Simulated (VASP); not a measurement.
# TlHg3S2 (P6/mmm) in VASP: relaxation of cell and atoms with PBE

Aim: the relaxation of cell and atoms of TlHg3S2 with PBE.

All numbers are computed with VASP 6.6.1; they aren't measurements. Logs are shortened: lines on timing, memory, paths and dates and some standing lists are left out, and cuts for length are marked.

### Step 1. The cell of the first run

The structure is hexagonal, space group P6/mmm (No. 191). Conventional cell: a = 6.600 Å, b = 6.600 Å, c = 3.916 Å, α = 90.00°, β = 90.00°, γ = 120.00°. Within 5.0 Å of Tl (site symmetry 6/mmm) lie 6 S at 3.81 Å and 12 Hg at 3.84 Å and 2 Tl at 3.92 Å. Within 3.6 Å of Hg (site symmetry mmm) lie 4 S at 2.73 Å and 4 Hg at 3.30 Å. S (site symmetry -6m2) has 6 Hg at 2.73 Å within 3.6 Å.

The cell was generated, and may not be a known phase.

### Step 2. Relaxation of cell and atoms, PBE

Input file INCAR:

```
SYSTEM = TlHg3S2
PREC     = Accurate       ! precision mode
ENCUT    = 500            ! plane-wave cutoff, eV
EDIFF    = 1E-7           ! SCF threshold, eV
ISMEAR   = 0              ! smearing method
SIGMA    = 0.15           ! smearing width, eV
LREAL    = .FALSE.        ! projectors in reciprocal space
LASPH    = .TRUE.         ! aspherical terms in the spheres
NELM     = 120            ! most SCF steps
ALGO     = Normal         ! electronic algorithm
ISIF     = 3              ! what is computed and relaxed
LWAVE    = .FALSE.        ! write WAVECAR
LCHARG   = .FALSE.        ! write CHGCAR
GGA      = PE             ! functional
IBRION   = 2              ! ionic algorithm
NSW      = 36             ! ionic steps
EDIFFG   = -0.08          ! ionic threshold
GGA_COMPAT= .FALSE.      
NELMIN   = 4
```

Input file KPOINTS:

```
Automatic mesh
0
G
  2 2 3
  0 0 0
```

Input file POSCAR:

```
TlHg3S2
1.0
    6.6003236700      0.0000000000      0.0000000000
   -3.3001618300      5.7160479700      0.0000000000
    0.0000000000      0.0000000000      3.9158880500
Tl Hg S
1 3 2
Direct
    0.0000000000      0.0000000000      0.0000000000
    0.5000000000      0.0000000000      0.5000000000
    0.5000000000      0.5000000000      0.5000000000
    0.0000000000      0.5000000000      0.5000000000
    0.3333333300      0.6666666700      0.0000000000
    0.6666666700      0.3333333300      0.0000000000
```

Potentials or basis: VASP PAW PBE potentials, release 64 (Tl_d, Hg, S).

Run with:

```console
$ cat potpaw_PBE.64/Tl_d/POTCAR potpaw_PBE.64/Hg/POTCAR potpaw_PBE.64/S/POTCAR > POTCAR
$ mpirun -np 1 vasp_std > vasp.out
```

OUTCAR:

```text
SYSTEM = TlHg3S2
   PREC = Accurate
   ENCUT = 500
   EDIFF = 1E-7
   ISMEAR = 0
   LREAL = .FALSE.
   LASPH = .TRUE.
   NELM = 120
   ISIF = 3
   GGA = PE
   IBRION = 2
   NSW = 36
   EDIFFG = -0.08
   NELMIN = 4

 ion  position               nearest neighbor table
   1  0.000  0.000  0.000-   4 3.84   4 3.84   4 3.84   4 3.84   2 3.84   2 3.84   2 3.84   2 3.84
                             3 3.84   3 3.84   3 3.84   3 3.84
   2  0.500  0.000  0.500-   5 2.73   6 2.73   5 2.73   6 2.73   3 3.30   3 3.30   4 3.30   4 3.30
                             1 3.84   1 3.84   1 3.84   1 3.84
   3  0.500  0.500  0.500-   5 2.73   6 2.73   5 2.73   6 2.73   2 3.30   2 3.30   4 3.30   4 3.30
                             1 3.84   1 3.84   1 3.84   1 3.84
   4  0.000  0.500  0.500-   5 2.73   6 2.73   5 2.73   6 2.73   3 3.30   3 3.30   2 3.30   2 3.30
                             1 3.84   1 3.84   1 3.84   1 3.84
   5  0.333  0.667  0.000-   2 2.73   2 2.73   4 2.73   4 2.73   3 2.73   3 2.73
   6  0.667  0.333  0.000-   2 2.73   2 2.73   4 2.73   4 2.73   3 2.73   3 2.73

  LATTYP: Found a hexagonal cell.
 ALAT       =     6.6003236700
 C/A-ratio  =     0.5932872759

  Lattice vectors:

 A1 = (   6.6003236700,   0.0000000000,   0.0000000000)
 A2 = (  -3.3001618300,   5.7160479700,   0.0000000000)
 A3 = (   0.0000000000,   0.0000000000,   3.9158880500)

Analysis of symmetry for initial positions (statically):
=====================================================================
 Subroutine PRICEL returns:
 Original cell was already a primitive cell.

 Routine SETGRP: Setting up the symmetry group for a
 hexagonal supercell.

 Subroutine GETGRP returns: Found 24 space group operations
 (whereof 24 operations were pure point group operations)
 out of a pool of 24 trial point group operations.

The static configuration has the point symmetry D_6h.

Analysis of symmetry for dynamics (positions and initial velocities):
=====================================================================
 Subroutine PRICEL returns:
 Original cell was already a primitive cell.

 Routine SETGRP: Setting up the symmetry group for a
 hexagonal supercell.

 Subroutine GETGRP returns: Found 24 space group operations
 (whereof 24 operations were pure point group operations)
 out of a pool of 24 trial point group operations.

The dynamic configuration has the point symmetry D_6h.

 Subroutine INISYM returns: Found 24 space group operations
 (whereof 24 operations are pure point group operations),
 and found     1 'primitive' translations

----------------------------------------------------------------------------------------

                                     Primitive cell

  volume of cell :     147.7377

  direct lattice vectors                    reciprocal lattice vectors
     6.600323670  0.000000000  0.000000000     0.151507721  0.087473024  0.000000000
    -3.300161830  5.716047970  0.000000000     0.000000000  0.174946048  0.000000000
     0.000000000  0.000000000  3.915888050     0.000000000  0.000000000  0.255369915

  length of vectors
     6.600323670  6.600323666  3.915888050     0.174946047  0.174946048  0.255369915

  position of ions in fractional coordinates (direct lattice)
     0.000000000  0.000000000  0.000000000
     0.500000000  0.000000000  0.500000000
     0.500000000  0.500000000  0.500000000
     0.000000000  0.500000000  0.500000000
     0.333333330  0.666666670  0.000000000
     0.666666670  0.333333330  0.000000000

  ion indices of the primitive-cell ions
   primitive index   ion index
                 1           1
                 2           2
                 3           3
                 4           4
                 5           5
                 6           6

----------------------------------------------------------------------------------------

 KPOINTS: Automatic mesh

Automatic generation of k-mesh.
 Grid dimensions read from file:
 generate k-points for:    2    2    3

 Generating k-lattice:

  Cartesian coordinates                     Fractional coordinates (reciprocal lattice)
     0.075753861  0.043736512  0.000000000     0.500000000  0.000000000  0.000000000
     0.000000000  0.087473024  0.000000000     0.000000000  0.500000000  0.000000000
     0.000000000  0.000000000  0.085123305     0.000000000  0.000000000  0.333333333

  Length of vectors
     0.087473024  0.087473024  0.085123305

  Shift w.r.t. Gamma in fractional coordinates (k-lattice)
     0.000000000  0.000000000  0.000000000

 Subroutine IBZKPT returns following result:
 ===========================================

 Found      4 irreducible k-points:

 Following reciprocal coordinates:
            Coordinates               Weight
  0.000000  0.000000  0.000000      1.000000
  0.500000  0.000000  0.000000      3.000000
  0.000000  0.000000  0.333333      2.000000
  0.500000  0.000000  0.333333      6.000000
   k-points           NKPTS =      4   k-points in BZ     NKDIM =      4   number of bands    NBANDS=     36
   number of dos      NEDOS =    301   number of ions     NIONS =      6
   total plane-waves  NPLWV =  69120
   dimension x,y,z NGX =    48 NGY =   48 NGZ =   30
   dimension x,y,z NGXF=    96 NGYF=   96 NGZF=   60
   ions per type =               1   3   2
   NGX,Y,Z   is equivalent  to a cutoff of  12.09, 12.09, 12.74 a.u.
   NGXF,Y,Z  is equivalent  to a cutoff of  24.18, 24.18, 25.47 a.u.
 SYSTEM =  TlHg3S2
   PREC   = accura    normal or accurate (medium, high low for compatibility)
   ISTART =      0    job   : 0-new  1-cont  2-samecut
   ICHARG =      2    charge: 1-file 2-atom 10-const
   ISPIN  =      1    spin polarized calculation?
   LNONCOLLINEAR =      F non collinear calculations
   LSORBIT =      F    spin-orbit coupling
   LASPH  =      T    aspherical Exc in radial PAW
   ENCUT  =  500.0 eV  36.75 Ry    6.06 a.u.  12.03 12.03  7.14*2*pi/ulx,y,z
   NELM   =    120;   NELMIN=  4; NELMDL= -5     # of ELM steps
   EDIFF  = 0.1E-06   stopping-criterion for ELM
   LREAL  =      F    real-space projection
   EDIFFG = -.8E-01   stopping-criterion for IOM
   NSW    =     36    number of steps for IOM
   IBRION =      2    ionic relax: 0-MD 1-quasi-New 2-CG
   NFREE  =      1    steps in history (QN), initial steepest desc. (CG)
   ISIF   =      3    stress and relaxation
   ISYM   =      2    0-nonsym 1-usesym 2-fastsym
   POTIM  = 0.5000    time-step for ionic-motion
   TEBEG  =    0.0;   TEEND  =   0.0 temperature during run
   PSTRESS=    0.0 pullay stress
   NELECT =      61.0000    total number of electrons
   NUPDOWN=      -1.0000    fix difference up-down
   EMIN   =  10.00;   EMAX   =-10.00  energy-range for DOS
   EFERMI =   0.00;   METHOD = LEGACY
   ISMEAR =     0;   SIGMA  =   0.15  broadening in eV -4-tet -1-fermi 0-gaus
   EFERMI_NEDOS =   21; number of points for ismear=-14 and -15
   IALGO  =     38    algorithm
   IMIX   =      4    mixing-type and parameters
     AMIX     =   0.40;   BMIX     =  1.00
     AMIX_MAG =   1.60;   BMIX_MAG =  1.00
  volume/ion in A,a.u.               =      24.62       166.16
  Fermi-wavevector in a.u.,A,eV,Ry     =   1.219049  2.303668 20.219336  1.486079
  Thomas-Fermi vector in A             =   2.354314
   LORBIT       =      0    0 simple, 1 ext, 2 COOP (PROOUT), +10 PAW based schemes
   GGA     = PE    functional components
   LHFCALC =     F    Hartree Fock is set to
   AEXX    =    0.0000 exact exchange contribution
   IVDW    =     0    specifies the selected vdW correction
   LEPSILON=     F    determine dielectric tensor
   LRPA    =     F    only Hartree local field effects (RPA)
 conjugate gradient relaxation of ions
 non-spin polarized calculation
 Gauss-broadening in eV      SIGMA  =   0.15
  energy-cutoff  :      500.00
  volume of cell :      147.74
 maximum number of plane-waves:      3764
   NGX = 25   NGY = 25   NGZ = 15

--------------------------------------- Ionic step        1  -------------------------------------------

 number of electron      60.9999999 magnetization

 Free energy of the ion-electron system (eV)
  ---------------------------------------------------
  ext. energy  EPLUGINS =         0.00000000
  ---------------------------------------------------
  free energy    TOTEN  =        -9.86087761 eV

  energy without entropy =       -9.82959845  energy(sigma->0) =       -9.84523803

 E-fermi :   3.4018     XC(G=0): -10.0091

 val. band max:        3.2712476015   @ k =   0.5000   0.0000   0.3333
 cond. band min:       3.7835126366   @ k =   0.0000   0.0000   0.0000
 fundamental gap:      0.5122650351
 Fermi energy:         3.4017829132

 k-point     1 :       0.0000    0.0000    0.0000
  band No.  band energies     occupation
      1     -10.0595      2.00000
      2      -9.0347      2.00000
      3      -7.8960      2.00000
      4      -7.8777      2.00000
      5      -7.8777      2.00000
      6      -7.7984      2.00000
[... 287 lines left out ...]
 POSITION                                       TOTAL-FORCE (eV/Angst)
 -----------------------------------------------------------------------------------
      6.72277      0.00000      0.00000         0.000000      0.000000      0.000000
      3.36139      0.00000      2.06896         0.000000     -0.000000      0.000000
      1.68069      2.91105      2.06896        -0.000000     -0.000000      0.000000
      5.04208      2.91105      2.06896        -0.000000      0.000000      0.000000
     -0.00000      3.88140     -0.00000        -0.000000      0.000000     -0.000000
      3.36139      1.94070      0.00000        -0.000000     -0.000000      0.000000
 -----------------------------------------------------------------------------------
    total drift:                                0.000000     -0.000000      0.000000

  FREE ENERGIE OF THE ION-ELECTRON SYSTEM (eV)
  ---------------------------------------------------
  free  energy   TOTEN  =       -10.0933834039 eV

  energy  without entropy=      -10.0558610718  energy(sigma->0) =      -10.07462224

--------------------------------------- Ionic step        5  -------------------------------------------

 number of electron      60.9999998 magnetization

 Free energy of the ion-electron system (eV)
  ---------------------------------------------------
  ext. energy  EPLUGINS =         0.00000000
  ---------------------------------------------------
  free energy    TOTEN  =       -10.09740818 eV

  energy without entropy =      -10.05935341  energy(sigma->0) =      -10.07838080

 E-fermi :   2.6036     XC(G=0):  -9.5860

 val. band max:        2.4990082453   @ k =   0.5000   0.0000   0.3333
 cond. band min:       2.7232766714   @ k =   0.0000   0.0000   0.0000
 fundamental gap:      0.2242684260
 Fermi energy:         2.6036495043

 k-point     1 :       0.0000    0.0000    0.0000
  band No.  band energies     occupation
      1     -10.1883      2.00000
      2      -9.3591      2.00000
      3      -8.6834      2.00000
      4      -8.6673      2.00000
      5      -8.6673      2.00000
      6      -8.6299      2.00000
[... 167 lines left out ...]
 POSITION                                       TOTAL-FORCE (eV/Angst)
 -----------------------------------------------------------------------------------
     -0.00000      0.00000      0.00000        -0.000000     -0.000000     -0.000000
      3.34845      0.00000      2.07556        -0.000000     -0.000000     -0.000000
      1.67423      2.89984      2.07556        -0.000000     -0.000000     -0.000000
     -1.67423      2.89984      2.07556        -0.000000      0.000000     -0.000000
     -0.00000      3.86646      4.15112        -0.000000     -0.000000     -0.000000
      3.34845      1.93323      0.00000         0.000000      0.000000      0.000000
 -----------------------------------------------------------------------------------
    total drift:                               -0.000000      0.000000     -0.000000

  FREE ENERGIE OF THE ION-ELECTRON SYSTEM (eV)
  ---------------------------------------------------
  free  energy   TOTEN  =       -10.0974081775 eV

  energy  without entropy=      -10.0593534148  energy(sigma->0) =      -10.07838080

 reached required accuracy - stopping structural energy minimisation
```

Run time: 2 min. Hardware: 1 thread of Intel Xeon 8481C, shared host; peak memory 0.26 GiB.

Results:

| Item | Value |
| --- | --- |
| Free energy | -10.0974 eV |
| Relaxed volume | 26.87 Å³/atom |
| Relaxed cell | a = 6.697 Å, b = 6.697 Å, c = 4.151 Å, α = 90.00°, β = 90.00°, γ = 120.00° |
| Space group after relaxing (to 0.1 Å) | P6/mmm (No. 191) |
| Energy gained by relaxing | 39.4 meV/atom |
| Ionic steps | 5 |
| Pressure after relaxing | -0.2 GPa |
| Band gap on the k mesh | zero (an odd number of electrons rules out a gap without spin polarisation) |

Stress tensor (GPa, compression positive):
```
-0.36  0.00  0.00
 0.00 -0.36  0.00
 0.00  0.00  0.10
```

The path:
```csv
step,energy change (eV),largest force (eV/Å),pressure (GPa),volume (Å³)
1,0.0000,0.0000,4.49,147.74
2,-0.2312,0.0000,-0.49,162.90
3,-0.2326,0.0000,-0.21,161.67
4,-0.2325,0.0000,-0.28,161.96
5,-0.2365,0.0000,-0.21,161.23
```

Final structure:
```yaml
crystal:
  lattice:
    - [6.69690, 0.00000, 0.00000]
    - [-3.34845, 5.79969, 0.00000]
    - [0.00000, 0.00000, 4.15112]
  atoms:
    - { symbol: Tl, position: [0.00000, 0.00000, 0.00000] }
    - { symbol: Hg, position: [0.50000, 0.00000, 0.50000] }
    - { symbol: Hg, position: [0.50000, 0.50000, 0.50000] }
    - { symbol: Hg, position: [0.00000, 0.50000, 0.50000] }
    - { symbol: S, position: [0.33333, 0.66667, 0.00000] }
    - { symbol: S, position: [0.66667, 0.33333, 0.00000] }
```

Caveat: the k points lie up to 0.54 Å⁻¹ apart in the final cell, too coarse for converged energies and pressures of a metal; spin-orbit coupling is left out, which moves the levels of the heavy elements.

The gap in the log of VASP goes by the Fermi energy; the results here count the filled bands.